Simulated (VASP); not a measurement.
# LuSiN2 (P-3m1) in VASP: notebook

Runs on LuSiN2. Level: PBE. Tasks: single point, relaxation of cell and atoms.

Program: VASP 6.6.1. These are calculated values, not measurements. Logs are shortened: lines on timing, memory, paths and dates and some standing lists are left out, and cuts for length are marked.

## 1. The cell of the first run

Symmetry: P-3m1, No. 164, trigonal system. Conventional cell: a = 2.930 Å, b = 2.930 Å, c = 5.537 Å, α = 90.00°, β = 90.00°, γ = 120.00°. Lu (site symmetry -3m) has 6 N at 2.43 Å and 2 Si at 2.77 Å and 6 Lu at 2.93 Å within 3.2 Å. Within 2.6 Å of Si (site symmetry -3m) lie 6 N at 1.97 Å. N (site symmetry 3m) has 3 Si at 1.97 Å and 3 Lu at 2.43 Å and 3 N at 2.65 Å within 2.7 Å.

The cell was generated, and may not be a known phase.

## 2. Single point, PBE

File INCAR:

```
ALGO     = Normal         # electronic algorithm
EDIFF    = 1E-7           # SCF threshold, eV
ENCUT    = 520            # plane-wave cutoff, eV
GGA      = PE             # functional
ISIF     = 2              # what is computed and relaxed
ISMEAR   = 0              # smearing method
LASPH    = True           # aspherical terms in the spheres
LCHARG   = False          # write CHGCAR
LREAL    = False          # projectors in reciprocal space
LWAVE    = False          # write WAVECAR
NBANDS   = 28             # bands
NELM     = 80             # most SCF steps
PREC     = Accurate       # precision mode
SIGMA    = 0.1            # smearing width, eV
```

File KPOINTS:

```
k-points
0
Gamma
  6 6 4
```

File POSCAR:

```
LuSiN2
1.0
    2.9302847119      0.0000000000      0.0000000000
   -1.4651423560      2.5377010008      0.0000000000
    0.0000000000      0.0000000000      5.5370440313
Lu Si N
1 1 2
Direct
    0.0000000000      0.0000000000      0.5000000000
    0.0000000000      0.0000000000      0.0000000000
    0.6666666667      0.3333333333      0.1838068044
    0.3333333333      0.6666666667      0.8161931956
```

Potentials or basis: VASP PAW PBE potentials, release 64 (Lu, Si, N).

Launch:

```bash
$ cat potpaw_PBE.64/Lu/POTCAR potpaw_PBE.64/Si/POTCAR potpaw_PBE.64/N/POTCAR > POTCAR
$ mpirun -np 1 vasp_std > vasp.out
```

OUTCAR:

```text
EDIFF = 1E-7
   ENCUT = 520
   GGA = PE
   ISIF = 2
   ISMEAR = 0
   LASPH = True
   LREAL = False
   NELM = 80
   PREC = Accurate

 ion  position               nearest neighbor table
   1  0.000  0.000  0.500-   3 2.43   4 2.43   3 2.43   4 2.43   3 2.43   4 2.43   2 2.77   2 2.77

   2  0.000  0.000  0.000-   3 1.97   4 1.97   3 1.97   4 1.97   3 1.97   4 1.97   1 2.77   1 2.77

   3  0.667  0.333  0.184-   2 1.97   2 1.97   2 1.97   1 2.43   1 2.43   1 2.43
   4  0.333  0.667  0.816-   2 1.97   2 1.97   2 1.97   1 2.43   1 2.43   1 2.43

  LATTYP: Found a hexagonal cell.
 ALAT       =     2.9302847119
 C/A-ratio  =     1.8895925057

  Lattice vectors:

 A1 = (   2.9302847119,   0.0000000000,   0.0000000000)
 A2 = (  -1.4651423560,   2.5377010008,   0.0000000000)
 A3 = (   0.0000000000,   0.0000000000,   5.5370440313)

Analysis of symmetry for initial positions (statically):
=====================================================================
 Subroutine PRICEL returns:
 Original cell was already a primitive cell.

 Routine SETGRP: Setting up the symmetry group for a
 hexagonal supercell.

 Subroutine GETGRP returns: Found 12 space group operations
 (whereof 12 operations were pure point group operations)
 out of a pool of 24 trial point group operations.

The static configuration has the point symmetry D_3d.

Analysis of symmetry for dynamics (positions and initial velocities):
=====================================================================
 Subroutine PRICEL returns:
 Original cell was already a primitive cell.

 Routine SETGRP: Setting up the symmetry group for a
 hexagonal supercell.

 Subroutine GETGRP returns: Found 12 space group operations
 (whereof 12 operations were pure point group operations)
 out of a pool of 24 trial point group operations.

The dynamic configuration has the point symmetry D_3d.

 Subroutine INISYM returns: Found 12 space group operations
 (whereof 12 operations are pure point group operations),
 and found     1 'primitive' translations

----------------------------------------------------------------------------------------

                                     Primitive cell

  volume of cell :      41.1745

  direct lattice vectors                    reciprocal lattice vectors
     2.930284712  0.000000000  0.000000000     0.341263767  0.197028728  0.000000000
    -1.465142356  2.537701001  0.000000000     0.000000000  0.394057456  0.000000000
     0.000000000  0.000000000  5.537044031     0.000000000  0.000000000  0.180601779

  length of vectors
     2.930284712  2.930284712  5.537044031     0.394057456  0.394057456  0.180601779

  position of ions in fractional coordinates (direct lattice)
     0.000000000  0.000000000  0.500000000
     0.000000000  0.000000000  0.000000000
     0.666666667  0.333333333  0.183806804
     0.333333333  0.666666667  0.816193196

  ion indices of the primitive-cell ions
   primitive index   ion index
                 1           1
                 2           2
                 3           3
                 4           4

----------------------------------------------------------------------------------------

 KPOINTS: k-points

Automatic generation of k-mesh.
 Grid dimensions read from file:
 generate k-points for:    6    6    4

 Generating k-lattice:

  Cartesian coordinates                     Fractional coordinates (reciprocal lattice)
     0.056877295  0.032838121  0.000000000     0.166666667  0.000000000  0.000000000
     0.000000000  0.065676243  0.000000000     0.000000000  0.166666667  0.000000000
     0.000000000  0.000000000  0.045150445     0.000000000  0.000000000  0.250000000

  Length of vectors
     0.065676243  0.065676243  0.045150445

  Shift w.r.t. Gamma in fractional coordinates (k-lattice)
     0.000000000  0.000000000  0.000000000

 Subroutine IBZKPT returns following result:
 ===========================================

 Found     24 irreducible k-points:

 Following reciprocal coordinates:
            Coordinates               Weight
  0.000000  0.000000  0.000000      1.000000
  0.166667  0.000000  0.000000      6.000000
  0.333333  0.000000  0.000000      6.000000
  0.500000  0.000000  0.000000      3.000000
  0.166667  0.166667  0.000000      6.000000
  0.333333  0.166667  0.000000     12.000000
[... 16 lines left out ...]
  0.333333  0.166667  0.500000     12.000000
  0.333333  0.333333  0.500000      2.000000
   k-points           NKPTS =     24   k-points in BZ     NKDIM =     24   number of bands    NBANDS=     28
   number of dos      NEDOS =    301   number of ions     NIONS =      4
   total plane-waves  NPLWV =  24192
   dimension x,y,z NGX =    24 NGY =   24 NGZ =   42
   dimension x,y,z NGXF=    48 NGYF=   48 NGZF=   84
   ions per type =               1   1   2
   NGX,Y,Z   is equivalent  to a cutoff of  13.62, 13.62, 12.61 a.u.
   NGXF,Y,Z  is equivalent  to a cutoff of  27.23, 27.23, 25.22 a.u.
 SYSTEM =  unknown system
   PREC   = accura    normal or accurate (medium, high low for compatibility)
   ISTART =      0    job   : 0-new  1-cont  2-samecut
   ICHARG =      2    charge: 1-file 2-atom 10-const
   ISPIN  =      1    spin polarized calculation?
   LNONCOLLINEAR =      F non collinear calculations
   LSORBIT =      F    spin-orbit coupling
   LASPH  =      T    aspherical Exc in radial PAW
   ENCUT  =  520.0 eV  38.22 Ry    6.18 a.u.   5.45  5.45 10.30*2*pi/ulx,y,z
   NELM   =     80;   NELMIN=  2; NELMDL= -5     # of ELM steps
   EDIFF  = 0.1E-06   stopping-criterion for ELM
   LREAL  =      F    real-space projection
   EDIFFG = 0.1E-05   stopping-criterion for IOM
   NSW    =      0    number of steps for IOM
   IBRION =     -1    ionic relax: 0-MD 1-quasi-New 2-CG
   NFREE  =      0    steps in history (QN), initial steepest desc. (CG)
   ISIF   =      2    stress and relaxation
   ISYM   =      2    0-nonsym 1-usesym 2-fastsym
   POTIM  = 0.5000    time-step for ionic-motion
   TEBEG  =    0.0;   TEEND  =   0.0 temperature during run
   PSTRESS=    0.0 pullay stress
   NELECT =      39.0000    total number of electrons
   NUPDOWN=      -1.0000    fix difference up-down
   EMIN   =  10.00;   EMAX   =-10.00  energy-range for DOS
   EFERMI =   0.00;   METHOD = LEGACY
   ISMEAR =     0;   SIGMA  =   0.10  broadening in eV -4-tet -1-fermi 0-gaus
   EFERMI_NEDOS =   21; number of points for ismear=-14 and -15
   IALGO  =     38    algorithm
   IMIX   =      4    mixing-type and parameters
     AMIX     =   0.40;   BMIX     =  1.00
     AMIX_MAG =   1.60;   BMIX_MAG =  1.00
  volume/ion in A,a.u.               =      10.29        69.46
  Fermi-wavevector in a.u.,A,eV,Ry     =   1.607757  3.038219 35.169442  2.584881
  Thomas-Fermi vector in A             =   2.703734
   LORBIT       =      0    0 simple, 1 ext, 2 COOP (PROOUT), +10 PAW based schemes
   GGA     = PE    functional components
   LHFCALC =     F    Hartree Fock is set to
   AEXX    =    0.0000 exact exchange contribution
   IVDW    =     0    specifies the selected vdW correction
   LEPSILON=     F    determine dielectric tensor
   LRPA    =     F    only Hartree local field effects (RPA)
 non-spin polarized calculation
 Gauss-broadening in eV      SIGMA  =   0.10
  energy-cutoff  :      520.00
  volume of cell :       41.17
 maximum number of plane-waves:      1136
 NGX is ok and might be reduce to    24

 number of electron      39.0000002 magnetization

 Free energy of the ion-electron system (eV)
  ---------------------------------------------------
  ext. energy  EPLUGINS =         0.00000000
  ---------------------------------------------------
  free energy    TOTEN  =       -29.49299893 eV

  energy without entropy =      -29.47994999  energy(sigma->0) =      -29.48647446

 E-fermi :   8.4074     XC(G=0): -12.9153

 val. band max:        8.3384792253   @ k =  -0.1667   0.5000   0.2500
 cond. band min:       8.4340006937   @ k =   0.0000   0.1667   0.2500
 fundamental gap:      0.0955214684
 Fermi energy:         8.4074235047

 k-point     1 :       0.0000    0.0000    0.0000
  band No.  band energies     occupation
      1     -47.6158      2.00000
      2     -18.6627      2.00000
      3     -17.5881      2.00000
      4     -17.5881      2.00000
      5     -10.9305      2.00000
      6      -6.8333      2.00000
[... 20 lines left out ...]
     27      15.9070      0.00000
     28      15.9070      0.00000

 k-point     2 :       0.1667    0.0000    0.0000
  band No.  band energies     occupation
      1     -47.5743      2.00000
      2     -18.5579      2.00000
      3     -18.0791      2.00000
      4     -17.6903      2.00000
      5     -10.4147      2.00000
      6      -6.7240      2.00000
[... 20 lines left out ...]
     27      15.2996      0.00000
     28      16.9414      0.00000

 k-point     3 :       0.3333    0.0000    0.0000
  band No.  band energies     occupation
      1     -47.4904      2.00000
      2     -18.9580      2.00000
      3     -18.3398      2.00000
      4     -17.8886      2.00000
      5      -9.0406      2.00000
      6      -6.6109      2.00000
[... 20 lines left out ...]
     27      16.3398      0.00000
     28      18.4084      0.00000

 k-point     4 :       0.5000    0.0000    0.0000
  band No.  band energies     occupation
      1     -47.4480      2.00000
      2     -19.3574      2.00000
      3     -18.2271      2.00000
      4     -17.9849      2.00000
      5      -7.6029      2.00000
      6      -7.1102      2.00000
[... 578 lines left out ...]
     27      16.6787      0.00000
     28      17.3240      0.00000

 k-point    23 :       0.3333    0.1667    0.5000
  band No.  band energies     occupation
      1     -47.4480      2.00000
      2     -19.1438      2.00000
      3     -18.2498      2.00000
      4     -18.2294      2.00000
      5      -8.0060      2.00000
      6      -6.5766      2.00000
[... 20 lines left out ...]
     27      18.3094      0.00000
     28      18.6716      0.00000

 k-point    24 :       0.3333    0.3333    0.5000
  band No.  band energies     occupation
      1     -47.4267      2.00000
      2     -18.8384      2.00000
      3     -18.8384      2.00000
      4     -18.1792      2.00000
      5      -7.0135      2.00000
      6      -7.0135      2.00000
[... 20 lines left out ...]
     27      18.4442      0.00000
     28      19.1786      0.00000

------------------------ aborting loop because EDIFF is reached ----------------------------------------

  FORCE on cell =-STRESS in cart. coord.  units (eV):
  Direction    XX          YY          ZZ          XY          YZ          ZX
  --------------------------------------------------------------------------------------
  -------------------------------------------------------------------------------------
  Total        0.1872376      0.1872376      0.2182843     -0.0000000      0.0000000      0.0000000
  in kB        7.2857692      7.2857692      8.4938563     -0.0000000      0.0000000      0.0000000
  external PRESSURE =       7.6884649 kB  Pullay stress =       0.0000000 kB

 VOLUME and BASIS-vectors are now :
 -----------------------------------------------------------------------------
  energy-cutoff  :      520.00
  volume of cell :       41.17
      direct lattice vectors                 reciprocal lattice vectors
     2.930284712  0.000000000  0.000000000     0.341263767  0.197028728  0.000000000
    -1.465142356  2.537701001  0.000000000     0.000000000  0.394057456  0.000000000
     0.000000000  0.000000000  5.537044031     0.000000000  0.000000000  0.180601779

 POSITION                                       TOTAL-FORCE (eV/Angst)
 -----------------------------------------------------------------------------------
      0.00000      0.00000      2.76852         0.000000      0.000000      0.000000
      0.00000      0.00000      0.00000         0.000000      0.000000      0.000000
      1.46514      0.84590      1.01775         0.000000      0.000000     -0.044985
     -0.00000      1.69180      4.51930        -0.000000     -0.000000      0.044985
 -----------------------------------------------------------------------------------
    total drift:                                0.000000      0.000000      0.000000

  FREE ENERGIE OF THE ION-ELECTRON SYSTEM (eV)
  ---------------------------------------------------
  free  energy   TOTEN  =       -29.4929989325 eV

  energy  without entropy=      -29.4799499876  energy(sigma->0) =      -29.48647446
```

Run time: 13 s. Hardware: 1 thread of Intel Xeon 6975P-C (Granite Rapids), shared host; peak memory 0.19 GiB.

What came out:

* Free energy: -29.4930 eV
* Pressure: 0.8 GPa
* Largest force: 0.045 eV/Å
* Band gap on the k mesh: zero (an odd number of electrons rules out a gap without spin polarisation)

Forces in eV/Å, atoms in the order of the input:
```
Lu   0.000  0.000  0.000
Si   0.000  0.000  0.000
N    0.000  0.000 -0.045
N    0.000  0.000  0.045
```

Stress tensor (GPa, compression positive):
```
0.73 0.00 0.00
0.00 0.73 0.00
0.00 0.00 0.85
```

Caveat: the k points lie up to 0.41 Å⁻¹ apart, too coarse for converged energies and pressures of a metal; spin-orbit coupling is left out, which moves the levels of the heavy elements; an odd number of electrons without spin polarisation forces a metal; a magnetic or distorted state may lie lower.

## 3. Single point, PBE

This run uses another cell than the first one, of 12.28 Å³/atom.

File INCAR:

```
PREC = Accurate
ENCUT = 520
EDIFF = 1E-6
ISMEAR = 0
SIGMA = 0.1
LREAL = False
LASPH = True
NELM = 80
ALGO = Normal
ISIF = 2
LWAVE = False
LCHARG = False
GGA = PE
NBANDS = 28
```

File KPOINTS:

```
Automatic mesh
0
Gamma
  6 6 4
```

File POSCAR:

```
LuSiN2
1.0
    3.4450162200      0.0000000000      0.0000000000
   -1.7225081100      2.9834715600      0.0000000000
    0.0000000000      0.0000000000      4.7779241700
Lu Si N
1 1 2
Direct
    0.0000000000      0.0000000000      0.5000000000
    0.0000000000      0.0000000000      0.0000000000
    0.6666666700      0.3333333300      0.2597459900
    0.3333333300      0.6666666700      0.7402540100
```

Potentials or basis: VASP PAW PBE potentials, release 64 (Lu, Si, N).

Launch:

```bash
$ cat potpaw_PBE.64/Lu/POTCAR potpaw_PBE.64/Si/POTCAR potpaw_PBE.64/N/POTCAR > POTCAR
$ mpirun -np 1 vasp_std > vasp.out
```

Run time: 17 s. Hardware: 1 thread of Intel Xeon 6975P-C (Granite Rapids), shared host; peak memory 0.2 GiB.

It converged, with:

| Property | Result |
| --- | --- |
| Free energy | -26.2484 eV |
| Pressure | 5.3 GPa |
| Largest force | 2.225 eV/Å |
| Band gap on the k mesh | zero (an odd number of electrons rules out a gap without spin polarisation) |

Forces on the atoms (eV/Å):
```
Lu   0.000  0.000  0.000
Si   0.000  0.000  0.000
N    0.000  0.000 -2.225
N    0.000  0.000  2.225
```

Stress tensor (GPa, compression positive):
```
-18.82   0.00   0.00
  0.00 -18.82   0.00
  0.00   0.00  53.66
```

Levels at points of the mesh, in eV from the Fermi level:
```
           k point  band 16  band 17  band 18  band 19  band 20  band 21  band 22  band 23  band 24  band 25
(0.00, 0.00, 0.00)    -3.88    -1.60    -1.60    -1.03    -0.89     2.79     3.48     3.48     3.76     4.44
(0.50, 0.00, 0.00)    -3.63    -3.39    -3.05    -3.02    -0.93     3.66     4.01     5.35     5.64     6.28
(0.00, 0.00, 0.50)    -3.85    -3.59    -1.66    -1.66    -0.44     1.46     1.87     1.87     7.31     8.01
(0.50, 0.00, 0.50)    -3.98    -3.96    -1.86    -1.60     0.35     0.50     3.89     4.91     4.92     7.21
```

Caveat: the stress differs along the axes, from -19 to 54 GPa; spin-orbit coupling is left out, which moves the levels of the heavy elements; an odd number of electrons without spin polarisation forces a metal; a magnetic or distorted state may lie lower.

## 4. Relaxation of cell and atoms, PBE

This run uses another cell than the first one, of 12.28 Å³/atom.

File INCAR:

```
PREC = Accurate
ENCUT = 600
EDIFF = 1E-6
ISMEAR = 0
SIGMA = 0.1
LREAL = F
LASPH = T
NELM = 60
ALGO = Normal
ISIF = 3
LWAVE = F
LCHARG = F
GGA = PE
IBRION = 2
NSW = 90
EDIFFG = -0.04
```

File KPOINTS:

```
regular mesh
0
Gamma
  6 6 4
```

POSCAR is that of step 3.

Launch:

```bash
$ cat potpaw_PBE.64/Lu/POTCAR potpaw_PBE.64/Si/POTCAR potpaw_PBE.64/N/POTCAR > POTCAR
$ mpirun -np 1 vasp_std > vasp.out
```

It took 4.7 min on 1 thread of Intel Xeon 6975P-C (Granite Rapids), shared host; peak memory 0.22 GiB.

It converged, with:

- Free energy: -29.5070 eV
- Relaxed volume: 10.32 Å³/atom
- Relaxed cell: a = 2.934 Å, b = 2.934 Å, c = 5.538 Å, α = 90.00°, β = 90.00°, γ = 120.00°
- Space group after relaxing (to 0.1 Å): P-3m1 (No. 164)
- Energy gained by relaxing: 813.6 meV/atom
- Ionic steps: 19
- Pressure after relaxing: 0.2 GPa
- Largest force after relaxing: 0.007 eV/Å
- Band gap on the k mesh: zero (an odd number of electrons rules out a gap without spin polarisation)

Forces in eV/Å, atoms in the order of the input:
```
Lu   0.000  0.000  0.000
Si   0.000  0.000  0.000
N    0.000  0.000 -0.007
N    0.000  0.000  0.007
```

Stress tensor (GPa, compression positive):
```
0.02 0.00 0.00
0.00 0.02 0.00
0.00 0.00 0.46
```

The path:
| step | energy change (eV) | largest force (eV/Å) | pressure (GPa) | volume (Å³) |
| --- | --- | --- | --- | --- |
| 1 | 0.0000 | 2.2244 | 5.27 | 49.11 |
| 2 | -1.5338 | 1.5835 | -14.33 | 50.91 |
| 3 | -1.6305 | 1.6277 | -11.02 | 50.68 |
| 4 | -2.2670 | 2.5380 | -6.19 | 45.28 |
| 5 | -0.3207 | 3.7935 | 111.81 | 31.26 |
| 6 | -2.5434 | 3.1031 | -0.62 | 42.61 |
| 7 | -2.7149 | 1.5935 | 32.01 | 36.67 |
| 8 | -2.8263 | 2.6392 | 14.73 | 39.12 |
| 9 | -2.8315 | 2.4374 | 18.65 | 38.51 |
| 10 | -2.9864 | 0.8910 | 22.33 | 37.86 |
| 11 | -2.9902 | 0.5691 | 23.35 | 37.74 |
| 12 | -3.1624 | 0.3994 | 12.75 | 39.15 |
| 13 | -3.2226 | 0.1495 | -6.97 | 42.72 |
| 14 | -3.2523 | 0.2100 | -0.84 | 41.44 |
| 15 | -3.2525 | 0.2156 | -0.47 | 41.35 |
| 16 | -3.2524 | 0.2200 | -0.08 | 41.27 |
| 17 | -3.2534 | 0.1547 | 0.08 | 41.26 |
| 18 | -3.2543 | 0.0152 | 0.33 | 41.24 |
| 19 | -3.2544 | 0.0075 | 0.17 | 41.29 |

Final structure:
```xyz
4
Lattice="2.9340 0.0000 0.0000 -1.4670 2.5409 0.0000 0.0000 0.0000 5.5382" Properties=species:S:1:pos:R:3 pbc="T T T"
Lu   -1.4670    2.5409    2.7691
Si    0.0000    0.0000    0.0000
N     1.4670    0.8470    1.0163
N     0.0000    1.6939    4.5218
```

Levels at points of the mesh, in eV from the Fermi level:
| k point | band 16 | band 17 | band 18 | band 19 | band 20 | band 21 | band 22 | band 23 |
| --- | --- | --- | --- | --- | --- | --- | --- | --- |
| (0.00, 0.00, 0.00) | -3.40 | -2.31 | -2.31 | -2.03 | -1.37 | 2.13 | 3.06 | 3.06 |
| (0.50, 0.00, 0.00) | -4.66 | -4.40 | -3.89 | -3.38 | -1.81 | 3.30 | 4.43 | 5.27 |
| (0.00, 0.00, 0.50) | -2.90 | -2.90 | -2.87 | -2.87 | -0.12 | 2.84 | 2.84 | 3.59 |
| (0.50, 0.00, 0.50) | -4.71 | -4.70 | -2.76 | -2.62 | -1.60 | 2.41 | 3.99 | 5.61 |

Caveat: the volume moved by over 15 % at a fixed basis, so the end points are rough; spin-orbit coupling is left out, which moves the levels of the heavy elements; an odd number of electrons without spin polarisation forces a metal; a magnetic or distorted state may lie lower.

(Continued in part 2 of 3.)

The gap in the log of VASP goes by the Fermi energy; the results here count the filled bands.